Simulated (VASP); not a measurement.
# Pd (Fm-3m) in VASP: relaxation of cell and atoms with RPBE

Aim: the relaxation of cell and atoms of Pd with RPBE.

Program: VASP 6.6.1. These are calculated values, not measurements. Logs are shortened: lines on timing, memory, paths and dates and some standing lists are left out, and cuts for length are marked.

## Step 1: The cell of the first run

It takes space group Fm-3m (No. 225, cubic). The conventional cell has a = 3.981 Å, b = 3.981 Å, c = 3.981 Å, α = 90.00°, β = 90.00°, γ = 90.00°. Within 3.7 Å of Pd (site symmetry m-3m) lie 12 Pd at 2.81 Å.

## Step 2: Relaxation of cell and atoms, RPBE

INCAR reads:

```
PREC = Accurate
ENCUT = 500
EDIFF = 1E-7
ISMEAR = -1
SIGMA = 0.15
LREAL = False
LASPH = True
NELM = 120
ALGO = Normal
ISIF = 3
LWAVE = False
LCHARG = False
GGA = RP
IBRION = 2
NSW = 80
EDIFFG = -0.001
GGA_COMPAT = False
NELMIN = 4
```

KPOINTS reads:

```
Automatic mesh
0
Gamma
  16 16 16
```

POSCAR reads:

```
Pd
1.0
    0.0000000000      1.9902706893      1.9902706893
    1.9902706893      0.0000000000      1.9902706893
    1.9902706893      1.9902706893      0.0000000000
Pd
1
Direct
    0.0000000000      0.0000000000      0.0000000000
```

Potentials or basis: VASP PAW PBE potentials, release 64 (Pd).

On the command line:

```
$ cat potpaw_PBE.64/Pd/POTCAR > POTCAR
$ mpirun -np 1 vasp_std > vasp.out
```

OUTCAR:

```text
PREC = Accurate
   ENCUT = 500
   EDIFF = 1E-7
   ISMEAR = -1
   LREAL = False
   LASPH = True
   NELM = 120
   ISIF = 3
   GGA = RP
   IBRION = 2
   NSW = 80
   EDIFFG = -0.001
   NELMIN = 4

 ion  position               nearest neighbor table
   1  0.000  0.000  0.000-

  LATTYP: Found a face centered cubic cell.
 ALAT       =     3.9805413786

  Lattice vectors:

 A1 = (   0.0000000000,   1.9902706893,   1.9902706893)
 A2 = (   1.9902706893,   0.0000000000,   1.9902706893)
 A3 = (   1.9902706893,   1.9902706893,   0.0000000000)

Analysis of symmetry for initial positions (statically):
=====================================================================
 Subroutine PRICEL returns:
 Original cell was already a primitive cell.

 Routine SETGRP: Setting up the symmetry group for a
 face centered cubic supercell.

 Subroutine GETGRP returns: Found 48 space group operations
 (whereof 48 operations were pure point group operations)
 out of a pool of 48 trial point group operations.

The static configuration has the point symmetry O_h .

Analysis of symmetry for dynamics (positions and initial velocities):
=====================================================================
 Subroutine PRICEL returns:
 Original cell was already a primitive cell.

 Routine SETGRP: Setting up the symmetry group for a
 face centered cubic supercell.

 Subroutine GETGRP returns: Found 48 space group operations
 (whereof 48 operations were pure point group operations)
 out of a pool of 48 trial point group operations.

The dynamic configuration has the point symmetry O_h .

 Subroutine INISYM returns: Found 48 space group operations
 (whereof 48 operations are pure point group operations),
 and found     1 'primitive' translations

----------------------------------------------------------------------------------------

                                     Primitive cell

  volume of cell :      15.7676

  direct lattice vectors                    reciprocal lattice vectors
     0.000000000  1.990270689  1.990270689    -0.251222109  0.251222109  0.251222109
     1.990270689  0.000000000  1.990270689     0.251222109 -0.251222109  0.251222109
     1.990270689  1.990270689  0.000000000     0.251222109  0.251222109 -0.251222109

  length of vectors
     2.814667802  2.814667802  2.814667802     0.435129457  0.435129457  0.435129457

  position of ions in fractional coordinates (direct lattice)
     0.000000000  0.000000000  0.000000000

  ion indices of the primitive-cell ions
   primitive index   ion index
                 1           1

----------------------------------------------------------------------------------------

 KPOINTS: Automatic mesh

Automatic generation of k-mesh.
 Grid dimensions read from file:
 generate k-points for:   16   16   16

 Generating k-lattice:

  Cartesian coordinates                     Fractional coordinates (reciprocal lattice)
    -0.015701382  0.015701382  0.015701382     0.062500000  0.000000000  0.000000000
     0.015701382 -0.015701382  0.015701382     0.000000000  0.062500000  0.000000000
     0.015701382  0.015701382 -0.015701382     0.000000000  0.000000000  0.062500000

  Length of vectors
     0.027195591  0.027195591  0.027195591

  Shift w.r.t. Gamma in fractional coordinates (k-lattice)
     0.000000000  0.000000000  0.000000000

 Subroutine IBZKPT returns following result:
 ===========================================

 Found    145 irreducible k-points:

 Following reciprocal coordinates:
            Coordinates               Weight
  0.000000  0.000000  0.000000      1.000000
  0.062500  0.000000  0.000000      8.000000
  0.125000  0.000000  0.000000      8.000000
  0.187500  0.000000  0.000000      8.000000
  0.250000  0.000000  0.000000      8.000000
  0.312500  0.000000  0.000000      8.000000
[... 16 lines left out ...]
 -0.125000  0.062500  0.000000     24.000000
 -0.062500  0.062500  0.000000     12.000000
 [... further k-points ...]
   k-points           NKPTS =    145   k-points in BZ     NKDIM =    145   number of bands    NBANDS=      9
   number of dos      NEDOS =    301   number of ions     NIONS =      1
   total plane-waves  NPLWV =  13824
   dimension x,y,z NGX =    24 NGY =   24 NGZ =   24
   dimension x,y,z NGXF=    48 NGYF=   48 NGZF=   48
   ions per type =               1
   NGX,Y,Z   is equivalent  to a cutoff of  14.18, 14.18, 14.18 a.u.
   NGXF,Y,Z  is equivalent  to a cutoff of  28.35, 28.35, 28.35 a.u.
 SYSTEM =  unknown system
   PREC   = accura    normal or accurate (medium, high low for compatibility)
   ISTART =      0    job   : 0-new  1-cont  2-samecut
   ICHARG =      2    charge: 1-file 2-atom 10-const
   ISPIN  =      1    spin polarized calculation?
   LNONCOLLINEAR =      F non collinear calculations
   LSORBIT =      F    spin-orbit coupling
   LASPH  =      T    aspherical Exc in radial PAW
   ENCUT  =  500.0 eV  36.75 Ry    6.06 a.u.   5.13  5.13  5.13*2*pi/ulx,y,z
   NELM   =    120;   NELMIN=  4; NELMDL= -5     # of ELM steps
   EDIFF  = 0.1E-06   stopping-criterion for ELM
   LREAL  =      F    real-space projection
   EDIFFG = -.1E-02   stopping-criterion for IOM
   NSW    =     80    number of steps for IOM
   IBRION =      2    ionic relax: 0-MD 1-quasi-New 2-CG
   NFREE  =      1    steps in history (QN), initial steepest desc. (CG)
   ISIF   =      3    stress and relaxation
   ISYM   =      2    0-nonsym 1-usesym 2-fastsym
   POTIM  = 0.5000    time-step for ionic-motion
   TEBEG  =    0.0;   TEEND  =   0.0 temperature during run
   PSTRESS=    0.0 pullay stress
   NELECT =      10.0000    total number of electrons
   NUPDOWN=      -1.0000    fix difference up-down
   EMIN   =  10.00;   EMAX   =-10.00  energy-range for DOS
   EFERMI =   0.00;   METHOD = LEGACY
   ISMEAR =    -1;   SIGMA  =   0.15  broadening in eV -4-tet -1-fermi 0-gaus
   EFERMI_NEDOS =   21; number of points for ismear=-14 and -15
   IALGO  =     38    algorithm
   IMIX   =      4    mixing-type and parameters
     AMIX     =   0.40;   BMIX     =  1.00
     AMIX_MAG =   1.60;   BMIX_MAG =  1.00
  volume/ion in A,a.u.               =      15.77       106.41
  Fermi-wavevector in a.u.,A,eV,Ry     =   1.406542  2.657979 26.917225  1.978360
  Thomas-Fermi vector in A             =   2.528892
   LORBIT       =      0    0 simple, 1 ext, 2 COOP (PROOUT), +10 PAW based schemes
   GGA     = RP    functional components
   LHFCALC =     F    Hartree Fock is set to
   AEXX    =    0.0000 exact exchange contribution
   IVDW    =     0    specifies the selected vdW correction
   LEPSILON=     F    determine dielectric tensor
   LRPA    =     F    only Hartree local field effects (RPA)
 conjugate gradient relaxation of ions
 non-spin polarized calculation
  energy-cutoff  :      500.00
  volume of cell :       15.77
 maximum number of plane-waves:       415
 NGX is ok and might be reduce to    24

--------------------------------------- Ionic step        1  -------------------------------------------

 number of electron      10.0000001 magnetization

 Free energy of the ion-electron system (eV)
  ---------------------------------------------------
  ext. energy  EPLUGINS =         0.00000000
  ---------------------------------------------------
  free energy    TOTEN  =        -4.70239395 eV

  energy without entropy =       -4.57524747  energy(sigma->0) =       -4.63882071

------------------------ aborting loop because EDIFF is reached ----------------------------------------

  FORCE on cell =-STRESS in cart. coord.  units (eV):
  Direction    XX          YY          ZZ          XY          YZ          ZX
  --------------------------------------------------------------------------------------
  -------------------------------------------------------------------------------------
  Total        0.0504396      0.0504396      0.0504396     -0.0000000     -0.0000000      0.0000000
  in kB        5.1252628      5.1252628      5.1252628     -0.0000000     -0.0000000      0.0000000
  external PRESSURE =       5.1252628 kB  Pullay stress =       0.0000000 kB
[... 90 lines left out ...]
  energy  without entropy=       -4.5750070325  energy(sigma->0) =       -4.63874305

--------------------------------------- Ionic step        4  -------------------------------------------

 number of electron      10.0000001 magnetization

 Free energy of the ion-electron system (eV)
  ---------------------------------------------------
  ext. energy  EPLUGINS =         0.00000000
  ---------------------------------------------------
  free energy    TOTEN  =        -4.70247904 eV

  energy without entropy =       -4.57499843  energy(sigma->0) =       -4.63873873

 E-fermi :   8.8195     XC(G=0): -12.6388

 val. band max:        8.8174575225   @ k =  -0.4375   0.3750   0.0625
 cond. band min:       8.8359475757   @ k =   0.5000   0.3125   0.0000
 fundamental gap:      0.0184900532
 Fermi energy:         8.8195318148

 k-point     1 :       0.0000    0.0000    0.0000
  band No.  band energies     occupation
      1       2.1882      2.00000
      2       6.2279      2.00000
      3       6.2279      2.00000
      4       6.2279      2.00000
      5       7.6494      1.99918
      6       7.6494      1.99918
      7      25.8872      0.00000
      8      30.2924      0.00000
      9      30.2924      0.00000
[... 265 lines left out ...]
 k-point    24 :      -0.0625    0.0625    0.0000
  band No.  band energies     occupation
      1       2.5392      2.00000
      2       6.0989      2.00000
      3       6.3333      2.00000
      4       6.3669      2.00000
      5       7.5325      1.99962
      6       7.6722      1.99905
      7      26.1687      0.00000
      8      28.4664      0.00000
      9      29.9844      0.00000

 [... further k-points ...]

------------------------ aborting loop because EDIFF is reached ----------------------------------------

  FORCE on cell =-STRESS in cart. coord.  units (eV):
  Direction    XX          YY          ZZ          XY          YZ          ZX
  --------------------------------------------------------------------------------------
  -------------------------------------------------------------------------------------
  Total        0.0001430      0.0001430      0.0001430     -0.0000000      0.0000000     -0.0000000
  in kB        0.0144842      0.0144842      0.0144842     -0.0000000      0.0000000     -0.0000000
  external PRESSURE =       0.0144842 kB  Pullay stress =       0.0000000 kB
[... 16 lines left out ...]
  FREE ENERGIE OF THE ION-ELECTRON SYSTEM (eV)
  ---------------------------------------------------
  free  energy   TOTEN  =        -4.7024790355 eV

  energy  without entropy=       -4.5749984344  energy(sigma->0) =       -4.63873873

 reached required accuracy - stopping structural energy minimisation
```

Run time: 43 s. Hardware: 1 thread of Intel Xeon 8481C, shared host; peak memory 0.16 GiB.

Results:

| Quantity | Value |
| --- | --- |
| Free energy | -4.7025 eV |
| Relaxed volume | 15.82 Å³/atom |
| Relaxed cell | a = 2.818 Å, b = 2.818 Å, c = 2.818 Å, α = 60.00°, β = 60.00°, γ = 60.00° |
| Space group after relaxing (to 0.1 Å) | Fm-3m (No. 225) |
| Energy gained by relaxing | 0.1 meV/atom |
| Ionic steps | 4 |
| Pressure after relaxing | 0.0 GPa |
| Band gap on the k mesh | zero (bands 5 and 6 overlap by 1.41 eV) |

Final structure:
```
Pd
1.0
     0.00000    1.99261    1.99261
     1.99261    0.00000    1.99261
     1.99261    1.99261    0.00000
Pd
1
Direct
  0.00000 0.00000 0.00000
```

Caveat: the PAW data sets were made with another functional, which shifts forces and pressure a little.
